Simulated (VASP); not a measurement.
# CaBI5 (P4/mmm) in VASP: notebook

Aim: see how the results for CaBI5 move with the level of theory and the settings. Levels: PBEsol, r2SCAN+rVV10. Tasks: single point, relaxation of cell and atoms.

All numbers are computed with VASP 6.6.1; they aren't measurements. Logs are shortened: lines on timing, memory, paths and dates and some standing lists are left out, and cuts for length are marked.

## (1) The cell of the first run

It takes space group P4/mmm (No. 123, tetragonal). The conventional cell has a = 5.402 Å, b = 5.402 Å, c = 7.814 Å, α = 90.00°, β = 90.00°, γ = 90.00°. Ca (site symmetry 4/mmm) has 10 I at 3.22 to 3.91 Å within 4.2 Å. B (site symmetry 4/mmm) has 12 I at 3.46 to 3.82 Å within 4.5 Å. I (site symmetry 4/mmm) has 8 I at 3.46 Å and 4 B at 3.82 Å and 2 Ca at 3.91 Å within 4.5 Å. Within 4.4 Å of I (site symmetry 2mm) lie 2 Ca at 3.22 Å and 2 B at 3.46 Å and 8 I at 3.46 to 4.32 Å.

## (2) Single point, PBEsol

Contents of INCAR:

```
SYSTEM = CaBI5
ALGO = Normal
EDIFF = 1E-6
ENCUT = 520
GGA = PS
ISIF = 2
ISMEAR = -1
LASPH = .TRUE.
LCHARG = .TRUE.
LELF = .TRUE.
LREAL = .FALSE.
LVHAR = .TRUE.
LWAVE = .FALSE.
NBANDS = 33
NELM = 100
PREC = Accurate
SIGMA = 0.03
```

Contents of KPOINTS:

```
k-points
0
G
  4 4 2
  0 0 0
```

Contents of POSCAR:

```
CaBI5
1.0
    5.4022829396      0.0000000000      0.0000000000
    0.0000000000      5.4022829396      0.0000000000
    0.0000000000      0.0000000000      7.8137154594
Ca B I
1 1 5
Direct
    0.0000000000      0.0000000000      0.5000000000
    0.5000000000      0.5000000000      0.0000000000
    0.0000000000      0.0000000000      0.0000000000
    0.5000000000      0.0000000000      0.7238217045
    0.0000000000      0.5000000000      0.7238217045
    0.5000000000      0.0000000000      0.2761782955
    0.0000000000      0.5000000000      0.2761782955
```

Potentials or basis: VASP PAW PBE potentials, release 64 (Ca_sv, B, I).

On the command line:

```
$ cat potpaw_PBE.64/Ca_sv/POTCAR potpaw_PBE.64/B/POTCAR potpaw_PBE.64/I/POTCAR > POTCAR
$ mpirun -np 1 vasp_std > vasp.out
```

OUTCAR:

```text
SYSTEM = CaBI5
   EDIFF = 1E-6
   ENCUT = 520
   GGA = PS
   ISIF = 2
   ISMEAR = -1
   LASPH = .TRUE.
   LREAL = .FALSE.
   NELM = 100
   PREC = Accurate

 ion  position               nearest neighbor table
   1  0.000  0.000  0.500-   4 3.22   5 3.22   6 3.22   7 3.22   5 3.22   7 3.22   4 3.22   6 3.22

   2  0.500  0.500  0.000-
   3  0.000  0.000  0.000-   4 3.46   5 3.46   6 3.46   7 3.46   5 3.46   7 3.46   4 3.46   6 3.46

   4  0.500  0.000  0.724-   1 3.22   1 3.22   3 3.46   3 3.46   6 3.50
   5  0.000  0.500  0.724-   1 3.22   1 3.22   3 3.46   3 3.46   7 3.50
   6  0.500  0.000  0.276-   1 3.22   1 3.22   3 3.46   3 3.46   4 3.50
   7  0.000  0.500  0.276-   1 3.22   1 3.22   3 3.46   3 3.46   5 3.50

  LATTYP: Found a simple tetragonal cell.
 ALAT       =     5.4022829396
 C/A-ratio  =     1.4463728662

  Lattice vectors:

 A1 = (   5.4022829396,   0.0000000000,   0.0000000000)
 A2 = (   0.0000000000,   5.4022829396,   0.0000000000)
 A3 = (   0.0000000000,   0.0000000000,   7.8137154594)

Analysis of symmetry for initial positions (statically):
=====================================================================
 Subroutine PRICEL returns:
 Original cell was already a primitive cell.

 Routine SETGRP: Setting up the symmetry group for a
 simple tetragonal supercell.

 Subroutine GETGRP returns: Found 16 space group operations
 (whereof 16 operations were pure point group operations)
 out of a pool of 16 trial point group operations.

The static configuration has the point symmetry D_4h.

Analysis of symmetry for dynamics (positions and initial velocities):
=====================================================================
 Subroutine PRICEL returns:
 Original cell was already a primitive cell.

 Routine SETGRP: Setting up the symmetry group for a
 simple tetragonal supercell.

 Subroutine GETGRP returns: Found 16 space group operations
 (whereof 16 operations were pure point group operations)
 out of a pool of 16 trial point group operations.

The dynamic configuration has the point symmetry D_4h.

 Subroutine INISYM returns: Found 16 space group operations
 (whereof 16 operations are pure point group operations),
 and found     1 'primitive' translations

----------------------------------------------------------------------------------------

                                     Primitive cell

  volume of cell :     228.0406

  direct lattice vectors                    reciprocal lattice vectors
     5.402282940  0.000000000  0.000000000     0.185106928  0.000000000  0.000000000
     0.000000000  5.402282940  0.000000000     0.000000000  0.185106928  0.000000000
     0.000000000  0.000000000  7.813715459     0.000000000  0.000000000  0.127980089

  length of vectors
     5.402282940  5.402282940  7.813715459     0.185106928  0.185106928  0.127980089

  position of ions in fractional coordinates (direct lattice)
     0.000000000  0.000000000  0.500000000
     0.500000000  0.500000000  0.000000000
     0.000000000  0.000000000  0.000000000
     0.500000000  0.000000000  0.723821704
     0.000000000  0.500000000  0.723821704
     0.500000000  0.000000000  0.276178296
     0.000000000  0.500000000  0.276178296

  ion indices of the primitive-cell ions
   primitive index   ion index
                 1           1
                 2           2
                 3           3
                 4           4
                 5           5
                 6           6
                 7           7

----------------------------------------------------------------------------------------

 KPOINTS: k-points

Automatic generation of k-mesh.
 Grid dimensions read from file:
 generate k-points for:    4    4    2

 Generating k-lattice:

  Cartesian coordinates                     Fractional coordinates (reciprocal lattice)
     0.046276732  0.000000000  0.000000000     0.250000000  0.000000000  0.000000000
     0.000000000  0.046276732  0.000000000     0.000000000  0.250000000  0.000000000
     0.000000000  0.000000000  0.063990045     0.000000000  0.000000000  0.500000000

  Length of vectors
     0.046276732  0.046276732  0.063990045

  Shift w.r.t. Gamma in fractional coordinates (k-lattice)
     0.000000000  0.000000000  0.000000000

 Subroutine IBZKPT returns following result:
 ===========================================

 Found     12 irreducible k-points:

 Following reciprocal coordinates:
            Coordinates               Weight
  0.000000  0.000000  0.000000      1.000000
  0.250000  0.000000  0.000000      4.000000
  0.500000  0.000000  0.000000      2.000000
  0.250000  0.250000  0.000000      4.000000
  0.500000  0.250000  0.000000      4.000000
  0.500000  0.500000  0.000000      1.000000
  0.000000  0.000000  0.500000      1.000000
  0.250000  0.000000  0.500000      4.000000
  0.500000  0.000000  0.500000      2.000000
  0.250000  0.250000  0.500000      4.000000
  0.500000  0.250000  0.500000      4.000000
  0.500000  0.500000  0.500000      1.000000
   k-points           NKPTS =     12   k-points in BZ     NKDIM =     12   number of bands    NBANDS=     33
   number of dos      NEDOS =    301   number of ions     NIONS =      7
   total plane-waves  NPLWV =  96000
   dimension x,y,z NGX =    40 NGY =   40 NGZ =   60
   dimension x,y,z NGXF=    80 NGYF=   80 NGZF=  120
   ions per type =               1   1   5
   NGX,Y,Z   is equivalent  to a cutoff of  12.31, 12.31, 12.77 a.u.
   NGXF,Y,Z  is equivalent  to a cutoff of  24.62, 24.62, 25.53 a.u.
 SYSTEM =  CaBI5
   PREC   = accura    normal or accurate (medium, high low for compatibility)
   ISTART =      0    job   : 0-new  1-cont  2-samecut
   ICHARG =      2    charge: 1-file 2-atom 10-const
   ISPIN  =      1    spin polarized calculation?
   LNONCOLLINEAR =      F non collinear calculations
   LSORBIT =      F    spin-orbit coupling
   LASPH  =      T    aspherical Exc in radial PAW
   ENCUT  =  520.0 eV  38.22 Ry    6.18 a.u.  10.04 10.04 14.53*2*pi/ulx,y,z
   NELM   =    100;   NELMIN=  2; NELMDL= -5     # of ELM steps
   EDIFF  = 0.1E-05   stopping-criterion for ELM
   LREAL  =      F    real-space projection
   EDIFFG = 0.1E-04   stopping-criterion for IOM
   NSW    =      0    number of steps for IOM
   IBRION =     -1    ionic relax: 0-MD 1-quasi-New 2-CG
   NFREE  =      0    steps in history (QN), initial steepest desc. (CG)
   ISIF   =      2    stress and relaxation
   ISYM   =      2    0-nonsym 1-usesym 2-fastsym
   POTIM  = 0.5000    time-step for ionic-motion
   TEBEG  =    0.0;   TEEND  =   0.0 temperature during run
   PSTRESS=    0.0 pullay stress
   NELECT =      48.0000    total number of electrons
   NUPDOWN=      -1.0000    fix difference up-down
   EMIN   =  10.00;   EMAX   =-10.00  energy-range for DOS
   EFERMI =   0.00;   METHOD = LEGACY
   ISMEAR =    -1;   SIGMA  =   0.03  broadening in eV -4-tet -1-fermi 0-gaus
   EFERMI_NEDOS =   21; number of points for ismear=-14 and -15
   IALGO  =     38    algorithm
   IMIX   =      4    mixing-type and parameters
     AMIX     =   0.40;   BMIX     =  1.00
     AMIX_MAG =   1.60;   BMIX_MAG =  1.00
  volume/ion in A,a.u.               =      32.58       219.84
  Fermi-wavevector in a.u.,A,eV,Ry     =   0.973833  1.840278 12.903095  0.948351
  Thomas-Fermi vector in A             =   2.104244
   LORBIT       =      0    0 simple, 1 ext, 2 COOP (PROOUT), +10 PAW based schemes
   GGA     = PS    functional components
   LHFCALC =     F    Hartree Fock is set to
   AEXX    =    0.0000 exact exchange contribution
   IVDW    =     0    specifies the selected vdW correction
   LEPSILON=     F    determine dielectric tensor
   LRPA    =     F    only Hartree local field effects (RPA)
 non-spin polarized calculation
  energy-cutoff  :      520.00
  volume of cell :      228.04
 maximum number of plane-waves:      6150
   NGX = 21   NGY = 21   NGZ = 29

 number of electron      48.0000001 magnetization

 Free energy of the ion-electron system (eV)
  ---------------------------------------------------
  ext. energy  EPLUGINS =         0.00000000
  ---------------------------------------------------
  free energy    TOTEN  =       -16.77057287 eV

  energy without entropy =      -16.76246770  energy(sigma->0) =      -16.76652029

 E-fermi :   3.6409     XC(G=0):  -8.9427

 val. band max:        3.5838646717   @ k =   0.0000   0.0000   0.0000
 cond. band min:       3.6697857038   @ k =   0.2500   0.0000   0.0000
 fundamental gap:      0.0859210322
 Fermi energy:         3.6408850234

 k-point     1 :       0.0000    0.0000    0.0000
  band No.  band energies     occupation
      1     -36.6095      2.00000
      2     -17.7283      2.00000
      3     -17.7027      2.00000
      4     -17.7027      2.00000
      5      -9.5917      2.00000
      6      -8.5425      2.00000
[... 25 lines left out ...]
     32       8.6649      0.00000
     33       8.7327      0.00000

 k-point     2 :       0.2500    0.0000    0.0000
  band No.  band energies     occupation
      1     -36.6095      2.00000
      2     -17.7272      2.00000
      3     -17.7074      2.00000
      4     -17.7026      2.00000
      5      -9.4323      2.00000
      6      -8.4314      2.00000
[... 25 lines left out ...]
     32       8.6623      0.00000
     33       8.7589      0.00000

 k-point     3 :       0.5000    0.0000    0.0000
  band No.  band energies     occupation
      1     -36.6094      2.00000
      2     -17.7262      2.00000
      3     -17.7121      2.00000
      4     -17.7025      2.00000
      5      -9.1769      2.00000
      6      -8.6357      2.00000
[... 25 lines left out ...]
     32       8.7560      0.00000
     33       8.7914      0.00000

 k-point     4 :       0.2500    0.2500    0.0000
  band No.  band energies     occupation
      1     -36.6094      2.00000
      2     -17.7262      2.00000
      3     -17.7073      2.00000
      4     -17.7073      2.00000
      5      -9.2745      2.00000
      6      -8.4136      2.00000
[... 25 lines left out ...]
     32       8.6940      0.00000
     33       8.7128      0.00000

 k-point     5 :       0.5000    0.2500    0.0000
  band No.  band energies     occupation
      1     -36.6094      2.00000
      2     -17.7252      2.00000
      3     -17.7120      2.00000
      4     -17.7072      2.00000
      5      -9.0092      2.00000
      6      -8.6170      2.00000
[... 25 lines left out ...]
     32       8.5776      0.00000
     33       8.6320      0.00000

 k-point     6 :       0.5000    0.5000    0.0000
  band No.  band energies     occupation
      1     -36.6093      2.00000
      2     -17.7241      2.00000
      3     -17.7118      2.00000
      4     -17.7118      2.00000
      5      -8.5979      2.00000
      6      -8.5979      2.00000
[... 25 lines left out ...]
     32       7.8536      0.00000
     33       8.3473      0.00000

 k-point     7 :       0.0000    0.0000    0.5000
  band No.  band energies     occupation
      1     -36.6095      2.00000
      2     -17.7284      2.00000
      3     -17.7027      2.00000
      4     -17.7027      2.00000
      5      -9.3690      2.00000
      6      -9.0250      2.00000
[... 25 lines left out ...]
     32       8.9342      0.00000
     33       9.1605      0.00000

 k-point     8 :       0.2500    0.0000    0.5000
  band No.  band energies     occupation
      1     -36.6095      2.00000
      2     -17.7273      2.00000
      3     -17.7074      2.00000
      4     -17.7026      2.00000
      5      -9.2267      2.00000
      6      -8.8909      2.00000
[... 25 lines left out ...]
     32       8.2440      0.00000
     33       9.1687      0.00000

 k-point     9 :       0.5000    0.0000    0.5000
  band No.  band energies     occupation
      1     -36.6094      2.00000
      2     -17.7263      2.00000
      3     -17.7121      2.00000
      4     -17.7024      2.00000
      5      -9.0095      2.00000
      6      -8.6082      2.00000
[... 25 lines left out ...]
     32       8.8029      0.00000
     33       9.1502      0.00000

 k-point    10 :       0.2500    0.2500    0.5000
  band No.  band energies     occupation
      1     -36.6094      2.00000
      2     -17.7263      2.00000
      3     -17.7073      2.00000
      4     -17.7072      2.00000
      5      -9.0850      2.00000
      6      -8.7805      2.00000
[... 25 lines left out ...]
     32       8.3265      0.00000
     33       8.4087      0.00000

 k-point    11 :       0.5000    0.2500    0.5000
  band No.  band energies     occupation
      1     -36.6094      2.00000
      2     -17.7253      2.00000
      3     -17.7120      2.00000
      4     -17.7071      2.00000
      5      -8.8603      2.00000
      6      -8.5550      2.00000
[... 25 lines left out ...]
     32       8.3237      0.00000
     33       8.3861      0.00000

 k-point    12 :       0.5000    0.5000    0.5000
  band No.  band energies     occupation
      1     -36.6093      2.00000
      2     -17.7242      2.00000
      3     -17.7118      2.00000
      4     -17.7118      2.00000
      5      -8.5804      2.00000
      6      -8.5000      2.00000
[... 25 lines left out ...]
     32       8.1681      0.00000
     33       8.5424      0.00000

------------------------ aborting loop because EDIFF is reached ----------------------------------------

  FORCE on cell =-STRESS in cart. coord.  units (eV):
  Direction    XX          YY          ZZ          XY          YZ          ZX
  --------------------------------------------------------------------------------------
  -------------------------------------------------------------------------------------
  Total        0.0690729      0.0690729      0.0500607      0.0000000      0.0000000     -0.0000000
  in kB        0.4852954      0.4852954      0.3517184      0.0000000      0.0000000     -0.0000000
  external PRESSURE =       0.4407697 kB  Pullay stress =       0.0000000 kB

 VOLUME and BASIS-vectors are now :
 -----------------------------------------------------------------------------
  energy-cutoff  :      520.00
  volume of cell :      228.04
      direct lattice vectors                 reciprocal lattice vectors
     5.402282940  0.000000000  0.000000000     0.185106928  0.000000000  0.000000000
     0.000000000  5.402282940  0.000000000     0.000000000  0.185106928  0.000000000
     0.000000000  0.000000000  7.813715459     0.000000000  0.000000000  0.127980089

 POSITION                                       TOTAL-FORCE (eV/Angst)
 -----------------------------------------------------------------------------------
      0.00000      0.00000      3.90686        -0.000000      0.000000      0.000000
      2.70114      2.70114      0.00000        -0.000000      0.000000      0.000000
      0.00000      0.00000      0.00000        -0.000000      0.000000      0.000000
      2.70114      0.00000      5.65574        -0.000000     -0.000000     -0.000304
      0.00000      2.70114      5.65574         0.000000      0.000000     -0.000304
      2.70114      0.00000      2.15798        -0.000000     -0.000000      0.000304
      0.00000      2.70114      2.15798        -0.000000      0.000000      0.000304
 -----------------------------------------------------------------------------------
    total drift:                                0.000000      0.000000      0.000000

  FREE ENERGIE OF THE ION-ELECTRON SYSTEM (eV)
  ---------------------------------------------------
  free  energy   TOTEN  =       -16.7705728748 eV

  energy  without entropy=      -16.7624676982  energy(sigma->0) =      -16.76652029
```

It took 60 s on 1 thread of Intel Xeon Platinum 8488C (Sapphire Rapids), shared host; peak memory 0.33 GiB.

Results:

| Quantity | Value |
| --- | --- |
| Free energy | -16.7706 eV |
| Pressure | 0.0 GPa |
| Band gap on the k mesh | zero (bands 24 and 25 overlap by 0.89 eV) |

Caveat: the k points lie up to 0.40 Å⁻¹ apart, too coarse for converged energies and pressures of a metal; the PAW data sets were made with another functional, which shifts forces and pressure a little; spin-orbit coupling is left out, which moves the levels of the heavy elements.

## (3) Single point, r2SCAN+rVV10

This run uses another cell than the first one, of 34.54 Å³/atom.

Contents of POSCAR:

```
CaBI5
1.0
    5.5100713561      0.0000000000      0.0000000000
    0.0000000000      5.5100713561      0.0000000000
    0.0000000000      0.0000000000      7.9627567089
Ca B I
1 1 5
Direct
    0.0000000000      0.0000000000      0.5000000000
    0.5000000000      0.5000000000      0.0000000000
    0.0000000000      0.0000000000      0.0000000000
    0.5000000000      0.0000000000      0.7210900910
    0.0000000000      0.5000000000      0.7210900910
    0.5000000000      0.0000000000      0.2789099090
    0.0000000000      0.5000000000      0.2789099090
```

Contents of INCAR.step1:

```
SYSTEM = CaBI5
ALGO = Normal
EDIFF = 1E-4
ENCUT = 520
GGA = PE
ISMEAR = -1
LASPH = .TRUE.
LCHARG = .FALSE.
LREAL = .FALSE.
LWAVE = .TRUE.
NBANDS = 33
NELM = 60
PREC = Accurate
SIGMA = 0.03
```

Contents of INCAR.step2:

```
SYSTEM = CaBI5
ALGO = Normal
BPARAM = 11.95
CPARAM = 0.0093
EDIFF = 1E-7
ENCUT = 520
ISIF = 2
ISMEAR = -1
ISTART = 1
IVDW_NL = 2
LASPH = .TRUE.
LCHARG = .FALSE.
LMIXTAU = .TRUE.
LREAL = .FALSE.
LUSE_VDW = .TRUE.
LWAVE = .FALSE.
METAGGA = R2SCAN
NBANDS = 33
NELM = 60
PREC = Accurate
SIGMA = 0.03
```

Contents of KPOINTS:

```
k-points
0
G
  4 4 4
  0 0 0
```

Potentials or basis: VASP PAW PBE potentials, release 64 (Ca_sv, B, I).

On the command line:

```
$ cat potpaw_PBE.64/Ca_sv/POTCAR potpaw_PBE.64/B/POTCAR potpaw_PBE.64/I/POTCAR > POTCAR
$ cp INCAR.step1 INCAR
$ mpirun -np 1 vasp_std > vasp.out
$ cp INCAR.step2 INCAR
$ mpirun -np 1 vasp_std > vasp.out
```

Wall time 7.1 min (1 thread of Intel Xeon Platinum 8488C (Sapphire Rapids), shared host); peak memory 0.8 GiB.

The run converged. Its results:

```yaml
Free_energy: -134.9256 eV
Pressure: 0.1 GPa
Largest_force: 0.005 eV/Å
Band_gap_on_the_k_mesh: zero (bands 24 and 25 overlap by 0.84 eV)
```

Forces on the atoms (eV/Å):
```
Ca   0.000  0.000  0.000
B    0.000  0.000  0.000
I    0.000  0.000  0.000
I    0.000  0.000  0.005
I    0.000  0.000  0.005
I    0.000  0.000 -0.005
I    0.000  0.000 -0.005
```

Levels at points of the mesh, in eV from the Fermi level:
```csv
k point,band 21,band 22,band 23,band 24,band 25,band 26,band 27,band 28
"(0.00, 0.00, 0.00)",-0.70,-0.55,-0.55,-0.45,-0.15,1.65,1.80,1.80
"(0.50, 0.00, 0.00)",-0.94,-0.76,-0.69,-0.56,0.46,1.36,1.47,2.07
"(0.50, 0.50, 0.00)",-0.66,-0.40,-0.32,-0.08,0.10,1.70,1.70,2.03
"(0.00, 0.00, 0.50)",-0.85,-0.85,-0.85,-0.57,-0.57,1.31,1.96,1.96
"(0.50, 0.00, 0.50)",-1.48,-1.29,-0.55,-0.44,0.51,1.64,1.84,1.99
"(0.50, 0.50, 0.50)",-0.49,-0.25,0.02,0.27,0.27,1.57,1.96,1.96
```

Caveat: the PAW data sets were made with another functional, which shifts forces and pressure a little; spin-orbit coupling is left out, which moves the levels of the heavy elements.

(Continued in part 2 of 2.)

The gap in the log of VASP goes by the Fermi energy; the results here count the filled bands.